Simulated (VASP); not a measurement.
# SiGe in VASP: notebook

The runs below take SiGe through single point, with PBE+D3(BJ).

Everything below comes from runs of VASP 6.6.1. Logs are shortened: lines on timing, memory, paths and dates and some standing lists are left out, and cuts for length are marked.

### Step 1. The cell of the first run

The cell holds a sheet with vacuum, 4 atoms: a = 3.923 Å, b = 3.923 Å, c = 32.409 Å, α = 90.00°, β = 90.00°, γ = 120.00°.

### Step 2. Single point, PBE+D3(BJ)

Input file INCAR:

```
SYSTEM = SiGe
PREC = Accurate
ENCUT = 410
EDIFF = 1E-6
ISMEAR = 0
SIGMA = 0.1
LREAL = .False.
LASPH = .True.
NELM = 120
ALGO = Normal
ISIF = 2
LWAVE = .False.
LCHARG = .False.
LDIPOL = .True.
IDIPOL = 3
DIPOL = 0.5 0.5 0.293
GGA = PE
IVDW = 12
NBANDS = 26
GGA_COMPAT = .False.
NELMDL = -8
```

Input file KPOINTS:

```
regular mesh
0
Gamma
  6 6 1
  0 0 0
```

Input file POSCAR:

```
SiGe
1.0
    3.9227829522      0.0000002696      0.0000000000
   -1.9613917095      3.3972295554      0.0000000000
    0.0000000000      0.0000000000     32.4088004400
Si Ge
2 2
Direct
    0.6666666667      0.3333333333      0.2316540115
    0.0000000000      0.0000000000      0.3327883312
    0.3333333333      0.6666666667      0.2536250691
    0.3333333333      0.6666666667      0.3544536159
```

Potentials or basis: VASP PAW PBE potentials, release 64 (Si, Ge_d).

Run with:

```sh
$ cat potpaw_PBE.64/Si/POTCAR potpaw_PBE.64/Ge_d/POTCAR > POTCAR
$ mpirun -np 1 vasp_std > vasp.out
```

OUTCAR:

```text
SYSTEM = SiGe
   PREC = Accurate
   ENCUT = 410
   EDIFF = 1E-6
   ISMEAR = 0
   LREAL = .False.
   LASPH = .True.
   NELM = 120
   ISIF = 2
   GGA = PE
   IVDW = 12
   NELMDL = -8
 IVDW          = 12

 ion  position               nearest neighbor table
   1  0.667  0.333  0.232-   3 2.37   3 2.37   3 2.37
   2  0.000  0.000  0.333-   4 2.37   4 2.37   4 2.37
   3  0.333  0.667  0.254-   1 2.37   1 2.37   1 2.37
   4  0.333  0.667  0.354-   2 2.37   2 2.37   2 2.37

  LATTYP: Found a hexagonal cell.
 ALAT       =     3.9227829522
 C/A-ratio  =     8.2616858580

  Lattice vectors:

 A1 = (   3.9227829522,   0.0000002696,   0.0000000000)
 A2 = (  -1.9613917095,   3.3972295554,   0.0000000000)
 A3 = (   0.0000000000,   0.0000000000,  32.4088004400)

Analysis of symmetry for initial positions (statically):
=====================================================================
 Subroutine PRICEL returns:
 Original cell was already a primitive cell.

 Routine SETGRP: Setting up the symmetry group for a
 hexagonal supercell.

 Subroutine GETGRP returns: Found  6 space group operations
 (whereof  6 operations were pure point group operations)
 out of a pool of 24 trial point group operations.

The static configuration has the point symmetry C_3v.

Analysis of symmetry for dynamics (positions and initial velocities):
=====================================================================
 Subroutine PRICEL returns:
 Original cell was already a primitive cell.

 Routine SETGRP: Setting up the symmetry group for a
 hexagonal supercell.

 Subroutine GETGRP returns: Found  6 space group operations
 (whereof  6 operations were pure point group operations)
 out of a pool of 24 trial point group operations.

The dynamic configuration has the point symmetry C_3v.

 Subroutine INISYM returns: Found  6 space group operations
 (whereof  6 operations are pure point group operations),
 and found     1 'primitive' translations

----------------------------------------------------------------------------------------

                                     Primitive cell

  volume of cell :     431.8989

  direct lattice vectors                    reciprocal lattice vectors
     3.922782952  0.000000270  0.000000000     0.254921053  0.147178762  0.000000000
    -1.961391709  3.397229555  0.000000000    -0.000000020  0.294357489  0.000000000
     0.000000000  0.000000000 32.408800440     0.000000000  0.000000000  0.030855817

  length of vectors
     3.922782952  3.922782952 32.408800440     0.294357489  0.294357489  0.030855817

  position of ions in fractional coordinates (direct lattice)
     0.666666667  0.333333333  0.231654011
     0.000000000  0.000000000  0.332788331
     0.333333333  0.666666667  0.253625069
     0.333333333  0.666666667  0.354453616

  ion indices of the primitive-cell ions
   primitive index   ion index
                 1           1
                 2           2
                 3           3
                 4           4

----------------------------------------------------------------------------------------

 KPOINTS: regular mesh

Automatic generation of k-mesh.
 Grid dimensions read from file:
 generate k-points for:    6    6    1

 Generating k-lattice:

  Cartesian coordinates                     Fractional coordinates (reciprocal lattice)
     0.042486842  0.024529794  0.000000000     0.166666667  0.000000000  0.000000000
    -0.000000003  0.049059581  0.000000000     0.000000000  0.166666667  0.000000000
     0.000000000  0.000000000  0.030855817     0.000000000  0.000000000  1.000000000

  Length of vectors
     0.049059581  0.049059581  0.030855817

  Shift w.r.t. Gamma in fractional coordinates (k-lattice)
     0.000000000  0.000000000  0.000000000

 Subroutine IBZKPT returns following result:
 ===========================================

 Found      7 irreducible k-points:

 Following reciprocal coordinates:
            Coordinates               Weight
  0.000000  0.000000  0.000000      1.000000
  0.166667  0.000000  0.000000      6.000000
  0.333333  0.000000  0.000000      6.000000
  0.500000  0.000000  0.000000      3.000000
  0.166667  0.166667  0.000000      6.000000
  0.333333  0.166667  0.000000     12.000000
  0.333333  0.333333  0.000000      2.000000
   k-points           NKPTS =      7   k-points in BZ     NKDIM =      7   number of bands    NBANDS=     26
   number of dos      NEDOS =    301   number of ions     NIONS =      4
   total plane-waves  NPLWV = 169344
   dimension x,y,z NGX =    28 NGY =   28 NGZ =  216
   dimension x,y,z NGXF=    56 NGYF=   56 NGZF=  432
   ions per type =               2   2
   NGX,Y,Z   is equivalent  to a cutoff of  11.87, 11.87, 11.08 a.u.
   NGXF,Y,Z  is equivalent  to a cutoff of  23.73, 23.73, 22.16 a.u.
 SYSTEM =  SiGe
   PREC   = accura    normal or accurate (medium, high low for compatibility)
   ISTART =      0    job   : 0-new  1-cont  2-samecut
   ICHARG =      2    charge: 1-file 2-atom 10-const
   ISPIN  =      1    spin polarized calculation?
   LNONCOLLINEAR =      F non collinear calculations
   LSORBIT =      F    spin-orbit coupling
   LASPH  =      T    aspherical Exc in radial PAW
   ENCUT  =  410.0 eV  30.13 Ry    5.49 a.u.   6.48  6.48 53.51*2*pi/ulx,y,z
   NELM   =    120;   NELMIN=  2; NELMDL= -8     # of ELM steps
   EDIFF  = 0.1E-05   stopping-criterion for ELM
   LREAL  =      F    real-space projection
   EDIFFG = 0.1E-04   stopping-criterion for IOM
   NSW    =      0    number of steps for IOM
   IBRION =     -1    ionic relax: 0-MD 1-quasi-New 2-CG
   NFREE  =      0    steps in history (QN), initial steepest desc. (CG)
   ISIF   =      2    stress and relaxation
   ISYM   =      2    0-nonsym 1-usesym 2-fastsym
   POTIM  = 0.5000    time-step for ionic-motion
   TEBEG  =    0.0;   TEEND  =   0.0 temperature during run
   PSTRESS=    0.0 pullay stress
   NELECT =      36.0000    total number of electrons
   NUPDOWN=      -1.0000    fix difference up-down
   EMIN   =  10.00;   EMAX   =-10.00  energy-range for DOS
   EFERMI =   0.00;   METHOD = LEGACY
   ISMEAR =     0;   SIGMA  =   0.10  broadening in eV -4-tet -1-fermi 0-gaus
   EFERMI_NEDOS =   21; number of points for ismear=-14 and -15
   IALGO  =     38    algorithm
   IMIX   =      4    mixing-type and parameters
     AMIX     =   0.40;   BMIX     =  1.00
     AMIX_MAG =   1.60;   BMIX_MAG =  1.00
  volume/ion in A,a.u.               =     107.97       728.65
  Fermi-wavevector in a.u.,A,eV,Ry     =   0.715124  1.351389  6.958060  0.511403
  Thomas-Fermi vector in A             =   1.803203
   LORBIT       =      0    0 simple, 1 ext, 2 COOP (PROOUT), +10 PAW based schemes
   GGA     = PE    functional components
   LHFCALC =     F    Hartree Fock is set to
   AEXX    =    0.0000 exact exchange contribution
   IVDW    =    12    specifies the selected vdW correction
   LEPSILON=     F    determine dielectric tensor
   LRPA    =     F    only Hartree local field effects (RPA)
 non-spin polarized calculation
 Gauss-broadening in eV      SIGMA  =   0.10
  energy-cutoff  :      410.00
  volume of cell :      431.90
 maximum number of plane-waves:      8207
 NGX is ok and might be reduce to    28
   NGX = 13   NGY = 13   NGZ =107

 number of electron      35.9999984 magnetization

 dipolmoment           0.000000      0.000000     -0.033042 electrons x Angstroem

 Free energy of the ion-electron system (eV)
  ---------------------------------------------------
  ext. energy  EPLUGINS =         0.00000000
  ---------------------------------------------------
  free energy    TOTEN  =       -17.62977447 eV

  energy without entropy =      -17.62686702  energy(sigma->0) =      -17.62832074

 E-fermi :  -2.8139     XC(G=0):  -2.4111

 val. band max:       -2.9041618749   @ k =   0.3333   0.3333   0.0000
 cond. band min:      -2.7250086881   @ k =   0.3333   0.3333   0.0000
 fundamental gap:      0.1791531868
 Fermi energy:        -2.8138961169

 k-point     1 :       0.0000    0.0000    0.0000
  band No.  band energies     occupation
      1     -27.0848      2.00000
      2     -27.0507      2.00000
      3     -27.0507      2.00000
      4     -27.0016      2.00000
      5     -26.9870      2.00000
      6     -26.9870      2.00000
[... 18 lines left out ...]
     25       1.1239      0.00000
     26       1.3429      0.00000

 k-point     2 :       0.1667    0.0000    0.0000
  band No.  band energies     occupation
      1     -27.0833      2.00000
      2     -27.0518      2.00000
      3     -27.0509      2.00000
      4     -27.0001      2.00000
      5     -26.9872      2.00000
      6     -26.9847      2.00000
[... 18 lines left out ...]
     25       1.8772      0.00000
     26       2.1217      0.00000

 k-point     3 :       0.3333    0.0000    0.0000
  band No.  band energies     occupation
      1     -27.0804      2.00000
      2     -27.0538      2.00000
      3     -27.0511      2.00000
      4     -26.9972      2.00000
      5     -26.9877      2.00000
      6     -26.9800      2.00000
[... 18 lines left out ...]
     25       2.8565      0.00000
     26       3.2982      0.00000

 k-point     4 :       0.5000    0.0000    0.0000
  band No.  band energies     occupation
      1     -27.0790      2.00000
      2     -27.0548      2.00000
      3     -27.0512      2.00000
      4     -26.9958      2.00000
      5     -26.9878      2.00000
      6     -26.9776      2.00000
[... 18 lines left out ...]
     25       3.2235      0.00000
     26       4.2729      0.00000

 k-point     5 :       0.1667    0.1667    0.0000
  band No.  band energies     occupation
      1     -27.0811      2.00000
      2     -27.0531      2.00000
      3     -27.0512      2.00000
      4     -26.9979      2.00000
      5     -26.9871      2.00000
      6     -26.9817      2.00000
[... 18 lines left out ...]
     25       2.4012      0.00000
     26       2.4861      0.00000

 k-point     6 :       0.3333    0.1667    0.0000
  band No.  band energies     occupation
      1     -27.0789      2.00000
      2     -27.0544      2.00000
      3     -27.0517      2.00000
      4     -26.9957      2.00000
      5     -26.9864      2.00000
      6     -26.9791      2.00000
[... 18 lines left out ...]
     25       3.2339      0.00000
     26       3.9972      0.00000

 k-point     7 :       0.3333    0.3333    0.0000
  band No.  band energies     occupation
      1     -27.0780      2.00000
      2     -27.0542      2.00000
      3     -27.0524      2.00000
      4     -26.9948      2.00000
      5     -26.9842      2.00000
      6     -26.9805      2.00000
[... 18 lines left out ...]
     25       3.8316      0.00000
     26       3.8540      0.00000

------------------------ aborting loop because EDIFF is reached ----------------------------------------

 vacuum level on the upper side and lower side of the slab       (xc-potential included)        -0.227         0.213

 Edisp (eV)   -1.05500

 E8    (eV) :    -0.4765

  FORCE on cell =-STRESS in cart. coord.  units (eV):
  Direction    XX          YY          ZZ          XY          YZ          ZX
  --------------------------------------------------------------------------------------
  -------------------------------------------------------------------------------------
  Total      -0.17930    -0.17930    -0.15071    -0.00000     0.00000     0.00000
  in kB      -0.66513    -0.66513    -0.55907    -0.00000     0.00000     0.00000
  external pressure =       -0.63 kB  Pullay stress =        0.00 kB

 VOLUME and BASIS-vectors are now :
 -----------------------------------------------------------------------------
  energy-cutoff  :      410.00
  volume of cell :      431.90
      direct lattice vectors                 reciprocal lattice vectors
     3.922782952  0.000000270  0.000000000     0.254921053  0.147178762  0.000000000
    -1.961391709  3.397229555  0.000000000    -0.000000020  0.294357489  0.000000000
     0.000000000  0.000000000 32.408800440     0.000000000  0.000000000  0.030855817

 POSITION                                       TOTAL-FORCE (eV/Angst)
 -----------------------------------------------------------------------------------
      1.96139      1.13241      7.50763        -0.000000     -0.000000     -0.002387
      0.00000      0.00000     10.78527         0.000000     -0.000000     -0.016114
     -0.00000      2.26482      8.21968         0.000000     -0.000000      0.018370
     -0.00000      2.26482     11.48742        -0.000000      0.000000      0.000131
 -----------------------------------------------------------------------------------
    total drift:                                0.000001     -0.000002     -0.000704

  FREE ENERGIE OF THE ION-ELECTRON SYSTEM (eV)
  ---------------------------------------------------
  free  energy   TOTEN  =       -18.6847757799 eV

  energy  without entropy=      -18.6818683318  energy(sigma->0) =      -18.68332206

 vacuum level on the upper side and lower side of the slab         1.720         2.169
```

It took 2.1 min on 1 thread of Intel Xeon 8481C, shared host; peak memory 0.42 GiB.

Results:

```
Free energy                : -18.6848 eV
Largest force              : 0.018 eV/Å
Band gap on the k mesh     : 0.18 eV
Dispersion energy per atom : -0.264 eV
```

Forces in eV/Å, atoms in the order of the input:
```
Si   0.000  0.000 -0.002
Si   0.000  0.000 -0.016
Ge   0.000  0.000  0.018
Ge   0.000  0.000  0.000
```

Caveat: semilocal functionals underestimate gaps, and a narrow one can read as zero.

### Step 3. Single point, PBE+D3(BJ)

This run uses another cell than the first one.

Input file INCAR:

```
ALGO = Normal
DIPOL = 0.5 0.5 0.293
EDIFF = 1E-6
ENCUT = 410
GGA = PE
GGA_COMPAT = F
IDIPOL = 3
ISIF = 2
ISMEAR = 0
IVDW = 12
LASPH = T
LCHARG = F
LDIPOL = T
LREAL = F
LWAVE = F
NBANDS = 26
NELM = 120
NELMDL = -8
PREC = Accurate
SIGMA = 0.1
```

Input file KPOINTS:

```
k-points
0
Gamma
  12 12 1
```

Input file POSCAR:

```
SiGe
1.0
    3.9155890541      0.0000002690      0.0000000000
   -1.9577947601      3.3909994571      0.0000000000
    0.0000000000      0.0000000000     32.4088004400
Si Ge
2 2
Direct
    0.6666666667      0.3333333333      0.2312881180
    0.0000000000      0.0000000000      0.3328584421
    0.3333333333      0.6666666667      0.2535323863
    0.3333333333      0.6666666667      0.3548420813
```

Potentials or basis: VASP PAW PBE potentials, release 64 (Si, Ge_d).

Run with:

```sh
$ cat potpaw_PBE.64/Si/POTCAR potpaw_PBE.64/Ge_d/POTCAR > POTCAR
$ mpirun -np 1 vasp_std > vasp.out
```

It took 5.4 min on 1 thread of Intel Xeon (Emerald Rapids), shared host; peak memory 0.49 GiB.

The run converged. Its results:

| Quantity | Value |
| --- | --- |
| Free energy | -18.7304 eV |
| Largest force | 0.016 eV/Å |
| Band gap on the k mesh | 0.04 eV (least direct gap 0.23 eV) |
| Dispersion energy per atom | -0.264 eV |

Forces on the atoms (eV/Å):
```
Si   0.000  0.000  0.016
Si   0.000  0.000  0.000
Ge   0.000  0.000 -0.002
Ge   0.000  0.000 -0.013
```

Levels at points of the mesh, in eV from the valence-band top:
```
           k point  band 16  band 17  band 18  band 19  band 20  band 21
(0.00, 0.00, 0.00)    -0.73    -0.27    -0.27     1.18     1.74     2.35
(0.50, 0.00, 0.00)    -2.01    -1.69    -1.18     0.69     0.95     2.02
```

Caveat: the smearing spreads over this small gap; semilocal functionals underestimate gaps, and a narrow one can read as zero.

### Step 4. Single point, PBE+D3(BJ)

This run uses another cell than the first one.

Input file INCAR:

```
SYSTEM = SiGe
  ALGO = Normal
  DIPOL = 0.5 0.5 0.293
  EDIFF = 1E-6
  ENCUT = 410
  GGA = PE
  GGA_COMPAT = .FALSE.
  IDIPOL = 3
  ISIF = 2
  ISMEAR = 0
  IVDW = 12
  LASPH = .TRUE.
  LCHARG = .TRUE.
  LDIPOL = .TRUE.
  LELF = .TRUE.
  LREAL = .FALSE.
  LVACPOTAV = .TRUE.
  LVHAR = .TRUE.
  LWAVE = .FALSE.
  NBANDS = 26
  NELM = 120
  NELMDL = -8
  PREC = Accurate
  SIGMA = 0.1
```

Input file KPOINTS:

```
k-points
0
G
  12 12 1
  0 0 0
```

Changes to POSCAR since step 3:

```diff
@@ -2,4 +2,4 @@
 1.0
-    3.9155890541      0.0000002690      0.0000000000
-   -1.9577947601      3.3909994571      0.0000000000
+    3.9155890541      0.0000002691      0.0000000000
+   -1.9577947600      3.3909994571      0.0000000000
     0.0000000000      0.0000000000     32.4088004400
```

Run with:

```sh
$ cat potpaw_PBE.64/Si/POTCAR potpaw_PBE.64/Ge_d/POTCAR > POTCAR
$ mpirun -np 1 vasp_std > vasp.out
```

It took 5.6 min on 1 thread of Intel Xeon 8481C, shared host; peak memory 0.49 GiB.

The run converged. Its results:

- Free energy: -18.7304 eV
- Largest force: 0.016 eV/Å
- Band gap on the k mesh: 0.04 eV (least direct gap 0.23 eV)
- Dispersion energy per atom: -0.264 eV

Forces in eV/Å, atoms in the order of the input:
```
Si   0.000  0.000  0.016
Si   0.000  0.000  0.000
Ge   0.000  0.000 -0.002
Ge   0.000  0.000 -0.013
```

Levels at points of the mesh, in eV from the valence-band top:
| k point | band 15 | band 16 | band 17 | band 18 | band 19 | band 20 | band 21 | band 22 |
| --- | --- | --- | --- | --- | --- | --- | --- | --- |
| (0.00, 0.00, 0.00) | -0.73 | -0.73 | -0.27 | -0.27 | 1.18 | 1.74 | 2.35 | 3.40 |
| (0.50, 0.00, 0.00) | -2.38 | -2.01 | -1.69 | -1.18 | 0.69 | 0.95 | 2.02 | 2.22 |

Caveat: the smearing spreads over this small gap; semilocal functionals underestimate gaps, and a narrow one can read as zero.

The gap in the log of VASP goes by the Fermi energy; the results here count the filled bands.